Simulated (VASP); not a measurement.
# PbF (P4/mmm) in VASP: single point with PBE

Aim: the single point of PbF with PBE.

All numbers are computed with VASP 6.6.1; they aren't measurements. Logs are shortened: lines on timing, memory, paths and dates and some standing lists are left out, and cuts for length are marked.

### Step 1. The cell of the first run

The structure is tetragonal, space group P4/mmm (No. 123). Conventional cell: a = 3.227 Å, b = 3.227 Å, c = 4.005 Å, α = 90.00°, β = 90.00°, γ = 90.00°. F (site symmetry 4/mmm) has 8 Pb at 3.04 Å and 6 F at 3.23 to 4.01 Å within 4.1 Å. Within 4.1 Å of Pb (site symmetry 4/mmm) lie 8 F at 3.04 Å and 6 Pb at 3.23 to 4.01 Å.

### Step 2. Single point, PBE

File INCAR:

```
SYSTEM = PbF
  PREC = Accurate
  ENCUT = 600
  EDIFF = 1E-6
  ISMEAR = -1
  SIGMA = 0.1
  LREAL = .FALSE.
  LASPH = .TRUE.
  NELM = 120
  ALGO = Normal
  ISIF = 2
  LWAVE = .FALSE.
  LCHARG = .FALSE.
  GGA = PE
  NBANDS = 18
  GGA_COMPAT = .FALSE.
```

File KPOINTS:

```
Automatic mesh
0
G
  10 10 8
  0 0 0
```

File POSCAR:

```
PbF
1.0
    3.2270590000      0.0000000000      0.0000000000
    0.0000000000      3.2270590000      0.0000000000
    0.0000000000      0.0000000000      4.0052220000
F Pb
1 1
Direct
    0.0000000000      0.0000000000      0.0000000000
    0.5000000000      0.5000000000      0.5000000000
```

Potentials or basis: VASP PAW PBE potentials, release 64 (F, Pb_d).

On the command line:

```bash
$ cat potpaw_PBE.64/F/POTCAR potpaw_PBE.64/Pb_d/POTCAR > POTCAR
$ mpirun -np 1 vasp_std > vasp.out
```

OUTCAR:

```text
SYSTEM = PbF
   PREC = Accurate
   ENCUT = 600
   EDIFF = 1E-6
   ISMEAR = -1
   LREAL = .FALSE.
   LASPH = .TRUE.
   NELM = 120
   ISIF = 2
   GGA = PE

 ion  position               nearest neighbor table
   1  0.000  0.000  0.000-
   2  0.500  0.500  0.500-

  LATTYP: Found a simple tetragonal cell.
 ALAT       =     3.2270590000
 C/A-ratio  =     1.2411368990

  Lattice vectors:

 A1 = (   3.2270590000,   0.0000000000,   0.0000000000)
 A2 = (   0.0000000000,   3.2270590000,   0.0000000000)
 A3 = (   0.0000000000,   0.0000000000,   4.0052220000)

Analysis of symmetry for initial positions (statically):
=====================================================================
 Subroutine PRICEL returns:
 Original cell was already a primitive cell.

 Routine SETGRP: Setting up the symmetry group for a
 simple tetragonal supercell.

 Subroutine GETGRP returns: Found 16 space group operations
 (whereof 16 operations were pure point group operations)
 out of a pool of 16 trial point group operations.

The static configuration has the point symmetry D_4h.

Analysis of symmetry for dynamics (positions and initial velocities):
=====================================================================
 Subroutine PRICEL returns:
 Original cell was already a primitive cell.

 Routine SETGRP: Setting up the symmetry group for a
 simple tetragonal supercell.

 Subroutine GETGRP returns: Found 16 space group operations
 (whereof 16 operations were pure point group operations)
 out of a pool of 16 trial point group operations.

The dynamic configuration has the point symmetry D_4h.

 Subroutine INISYM returns: Found 16 space group operations
 (whereof 16 operations are pure point group operations),
 and found     1 'primitive' translations

----------------------------------------------------------------------------------------

                                     Primitive cell

  volume of cell :      41.7100

  direct lattice vectors                    reciprocal lattice vectors
     3.227059000  0.000000000  0.000000000     0.309879677  0.000000000  0.000000000
     0.000000000  3.227059000  0.000000000     0.000000000  0.309879677  0.000000000
     0.000000000  0.000000000  4.005222000     0.000000000  0.000000000  0.249674051

  length of vectors
     3.227059000  3.227059000  4.005222000     0.309879677  0.309879677  0.249674051

  position of ions in fractional coordinates (direct lattice)
     0.000000000  0.000000000  0.000000000
     0.500000000  0.500000000  0.500000000

  ion indices of the primitive-cell ions
   primitive index   ion index
                 1           1
                 2           2

----------------------------------------------------------------------------------------

 KPOINTS: Automatic mesh

Automatic generation of k-mesh.
 Grid dimensions read from file:
 generate k-points for:   10   10    8

 Generating k-lattice:

  Cartesian coordinates                     Fractional coordinates (reciprocal lattice)
     0.030987968  0.000000000  0.000000000     0.100000000  0.000000000  0.000000000
     0.000000000  0.030987968  0.000000000     0.000000000  0.100000000  0.000000000
     0.000000000  0.000000000  0.031209256     0.000000000  0.000000000  0.125000000

  Length of vectors
     0.030987968  0.030987968  0.031209256

  Shift w.r.t. Gamma in fractional coordinates (k-lattice)
     0.000000000  0.000000000  0.000000000

 Subroutine IBZKPT returns following result:
 ===========================================

 Found    105 irreducible k-points:

 Following reciprocal coordinates:
            Coordinates               Weight
  0.000000  0.000000  0.000000      1.000000
  0.100000  0.000000  0.000000      4.000000
  0.200000  0.000000  0.000000      4.000000
  0.300000  0.000000  0.000000      4.000000
  0.400000  0.000000  0.000000      4.000000
  0.500000  0.000000  0.000000      2.000000
[... 16 lines left out ...]
  0.100000  0.000000  0.125000      8.000000
  0.200000  0.000000  0.125000      8.000000
 [... further k-points ...]
   k-points           NKPTS =    105   k-points in BZ     NKDIM =    105   number of bands    NBANDS=     18
   number of dos      NEDOS =    301   number of ions     NIONS =      2
   total plane-waves  NPLWV =  25088
   dimension x,y,z NGX =    28 NGY =   28 NGZ =   32
   dimension x,y,z NGXF=    56 NGYF=   56 NGZF=   64
   ions per type =               1   1
   NGX,Y,Z   is equivalent  to a cutoff of  14.42, 14.42, 13.28 a.u.
   NGXF,Y,Z  is equivalent  to a cutoff of  28.85, 28.85, 26.56 a.u.
 SYSTEM =  PbF
   PREC   = accura    normal or accurate (medium, high low for compatibility)
   ISTART =      0    job   : 0-new  1-cont  2-samecut
   ICHARG =      2    charge: 1-file 2-atom 10-const
   ISPIN  =      1    spin polarized calculation?
   LNONCOLLINEAR =      F non collinear calculations
   LSORBIT =      F    spin-orbit coupling
   LASPH  =      T    aspherical Exc in radial PAW
   ENCUT  =  600.0 eV  44.10 Ry    6.64 a.u.   6.45  6.45  8.00*2*pi/ulx,y,z
   NELM   =    120;   NELMIN=  2; NELMDL= -5     # of ELM steps
   EDIFF  = 0.1E-05   stopping-criterion for ELM
   LREAL  =      F    real-space projection
[... 7 lines left out ...]
   TEBEG  =    0.0;   TEEND  =   0.0 temperature during run
   PSTRESS=    0.0 pullay stress
   NELECT =      21.0000    total number of electrons
   NUPDOWN=      -1.0000    fix difference up-down
   EMIN   =  10.00;   EMAX   =-10.00  energy-range for DOS
   EFERMI =   0.00;   METHOD = LEGACY
   ISMEAR =    -1;   SIGMA  =   0.10  broadening in eV -4-tet -1-fermi 0-gaus
   EFERMI_NEDOS =   21; number of points for ismear=-14 and -15
   IALGO  =     38    algorithm
   IMIX   =      4    mixing-type and parameters
     AMIX     =   0.40;   BMIX     =  1.00
     AMIX_MAG =   1.60;   BMIX_MAG =  1.00
  volume/ion in A,a.u.               =      20.86       140.74
  Fermi-wavevector in a.u.,A,eV,Ry     =   1.302370  2.461123 23.077770  1.696168
  Thomas-Fermi vector in A             =   2.433443
   LORBIT       =      0    0 simple, 1 ext, 2 COOP (PROOUT), +10 PAW based schemes
   GGA     = PE    functional components
   LHFCALC =     F    Hartree Fock is set to
   AEXX    =    0.0000 exact exchange contribution
   IVDW    =     0    specifies the selected vdW correction
   LEPSILON=     F    determine dielectric tensor
   LRPA    =     F    only Hartree local field effects (RPA)
 non-spin polarized calculation
  energy-cutoff  :      600.00
  volume of cell :       41.71
 maximum number of plane-waves:      1424
 NGX is ok and might be reduce to    28

 number of electron      21.0000005 magnetization

 Free energy of the ion-electron system (eV)
  ---------------------------------------------------
  ext. energy  EPLUGINS =         0.00000000
  ---------------------------------------------------
  free energy    TOTEN  =        -7.91577838 eV

  energy without entropy =       -7.88520271  energy(sigma->0) =       -7.90049054

 E-fermi :   5.2613     XC(G=0):  -9.8168

 val. band max:        5.2511900174   @ k =   0.4000   0.0000   0.5000
 cond. band min:       5.3221751268   @ k =   0.2000   0.1000   0.5000
 fundamental gap:      0.0709851094
 Fermi energy:         5.2613250180

 k-point     1 :       0.0000    0.0000    0.0000
  band No.  band energies     occupation
      1     -17.2101      2.00000
      2     -12.4809      2.00000
      3     -12.3954      2.00000
      4     -12.0626      2.00000
      5     -12.0626      2.00000
      6     -11.9042      2.00000
[... 10 lines left out ...]
     17      20.3919      0.00000
     18      23.2933      0.00000

 k-point     2 :       0.1000    0.0000    0.0000
  band No.  band energies     occupation
      1     -17.1990      2.00000
      2     -12.4544      2.00000
      3     -12.3756      2.00000
      4     -12.0798      2.00000
      5     -12.0611      2.00000
      6     -11.9188      2.00000
[... 10 lines left out ...]
     17      19.8972      0.00000
     18      21.9627      0.00000

 k-point     3 :       0.2000    0.0000    0.0000
  band No.  band energies     occupation
      1     -17.1700      2.00000
      2     -12.4241      2.00000
      3     -12.2850      2.00000
      4     -12.1244      2.00000
      5     -12.0575      2.00000
      6     -11.9569      2.00000
[... 10 lines left out ...]
     17      20.1638      0.00000
     18      20.5823      0.00000

 k-point     4 :       0.3000    0.0000    0.0000
  band No.  band energies     occupation
      1     -17.1339      2.00000
      2     -12.4099      2.00000
      3     -12.1789      2.00000
      4     -12.1512      2.00000
      5     -12.0529      2.00000
      6     -12.0034      2.00000
[... 10 lines left out ...]
     17      18.6913      0.00000
     18      21.2254      0.00000

 k-point     5 :       0.4000    0.0000    0.0000
  band No.  band energies     occupation
      1     -17.1043      2.00000
      2     -12.4015      2.00000
      3     -12.2223      2.00000
      4     -12.0492      2.00000
      5     -12.0413      2.00000
      6     -12.0407      2.00000
[... 10 lines left out ...]
     17      18.1144      0.00000
     18      19.8975      0.00000

 k-point     6 :       0.5000    0.0000    0.0000
  band No.  band energies     occupation
      1     -17.0930      2.00000
      2     -12.3985      2.00000
      3     -12.2388      2.00000
      4     -12.0549      2.00000
      5     -12.0478      2.00000
      6     -11.9995      2.00000
[... 10 lines left out ...]
     17      18.6128      0.00000
     18      18.9696      0.00000

 k-point     7 :       0.1000    0.1000    0.0000
  band No.  band energies     occupation
      1     -17.1884      2.00000
      2     -12.4174      2.00000
      3     -12.3660      2.00000
      4     -12.0797      2.00000
      5     -12.0767      2.00000
      6     -11.9336      2.00000
[... 10 lines left out ...]
     17      19.6012      0.00000
     18      21.4174      0.00000

 k-point     8 :       0.2000    0.1000    0.0000
  band No.  band energies     occupation
      1     -17.1604      2.00000
      2     -12.3803      2.00000
      3     -12.2814      2.00000
      4     -12.1227      2.00000
      5     -12.0741      2.00000
      6     -11.9721      2.00000
[... 10 lines left out ...]
     17      19.6117      0.00000
     18      20.5600      0.00000
[... 229 lines left out ...]
     17      17.7962      0.00000
     18      18.9366      0.00000

 k-point    20 :       0.5000    0.4000    0.0000
  band No.  band energies     occupation
      1     -17.0276      2.00000
      2     -12.2130      2.00000
      3     -12.2089      2.00000
      4     -12.1951      2.00000
      5     -12.1374      2.00000
      6     -11.7759      2.00000
[... 10 lines left out ...]
     17      17.4468      0.00000
     18      18.5207      0.00000

 k-point    21 :       0.5000    0.5000    0.0000
  band No.  band energies     occupation
      1     -17.0206      2.00000
      2     -12.2247      2.00000
      3     -12.2103      2.00000
      4     -12.2103      2.00000
      5     -12.1252      2.00000
      6     -11.7365      2.00000
[... 10 lines left out ...]
     17      16.9244      0.00000
     18      18.7884      0.00000

 k-point    22 :       0.0000    0.0000    0.1250
  band No.  band energies     occupation
      1     -17.2042      2.00000
      2     -12.4805      2.00000
      3     -12.3877      2.00000
      4     -12.0651      2.00000
      5     -12.0651      2.00000
      6     -11.9040      2.00000
[... 10 lines left out ...]
     17      19.6882      0.00000
     18      22.5898      0.00000

 k-point    23 :       0.1000    0.0000    0.1250
  band No.  band energies     occupation
      1     -17.1937      2.00000
      2     -12.4536      2.00000
      3     -12.3680      2.00000
      4     -12.0817      2.00000
      5     -12.0636      2.00000
      6     -11.9186      2.00000
[... 10 lines left out ...]
     17      19.2994      0.00000
     18      21.7549      0.00000

 k-point    24 :       0.2000    0.0000    0.1250
  band No.  band energies     occupation
      1     -17.1662      2.00000
      2     -12.4210      2.00000
      3     -12.2792      2.00000
      4     -12.1247      2.00000
      5     -12.0598      2.00000
      6     -11.9566      2.00000
[... 10 lines left out ...]
     17      20.6252      0.00000
     18      21.0811      0.00000

 [... further k-points ...]
[... 5 lines left out ...]
  --------------------------------------------------------------------------------------
  -------------------------------------------------------------------------------------
  Total       -0.8069237     -0.8069237     -0.7033316      0.0000000      0.0000000     -0.0000000
  in kB      -30.9957873    -30.9957873    -27.0165772      0.0000000      0.0000000     -0.0000000
  external PRESSURE =     -29.6693839 kB  Pullay stress =       0.0000000 kB

 VOLUME and BASIS-vectors are now :
 -----------------------------------------------------------------------------
  energy-cutoff  :      600.00
  volume of cell :       41.71
      direct lattice vectors                 reciprocal lattice vectors
     3.227059000  0.000000000  0.000000000     0.309879677  0.000000000  0.000000000
     0.000000000  3.227059000  0.000000000     0.000000000  0.309879677  0.000000000
     0.000000000  0.000000000  4.005222000     0.000000000  0.000000000  0.249674051

 POSITION                                       TOTAL-FORCE (eV/Angst)
 -----------------------------------------------------------------------------------
      0.00000      0.00000      0.00000         0.000000      0.000000      0.000000
      1.61353      1.61353      2.00261         0.000000      0.000000      0.000000
 -----------------------------------------------------------------------------------
    total drift:                                0.000000      0.000000      0.000000

  FREE ENERGIE OF THE ION-ELECTRON SYSTEM (eV)
  ---------------------------------------------------
  free  energy   TOTEN  =        -7.9157783814 eV

  energy  without entropy=       -7.8852027060  energy(sigma->0) =       -7.90049054
```

Wall time 90 s (1 thread of Intel Xeon 8481C, shared host); peak memory 0.23 GiB.

What came out:

| Quantity | Value |
| --- | --- |
| Free energy | -7.9158 eV |
| Pressure | -3.0 GPa |
| Band gap on the k mesh | zero (an odd number of electrons rules out a gap without spin polarisation) |

Stress tensor (GPa, compression positive):
```
-3.10  0.00  0.00
 0.00 -3.10  0.00
 0.00  0.00 -2.70
```

Caveat: spin-orbit coupling is left out, which moves the levels of the heavy elements; an odd number of electrons without spin polarisation forces a metal; a magnetic or distorted state may lie lower.

The gap in the log of VASP goes by the Fermi energy; the results here count the filled bands.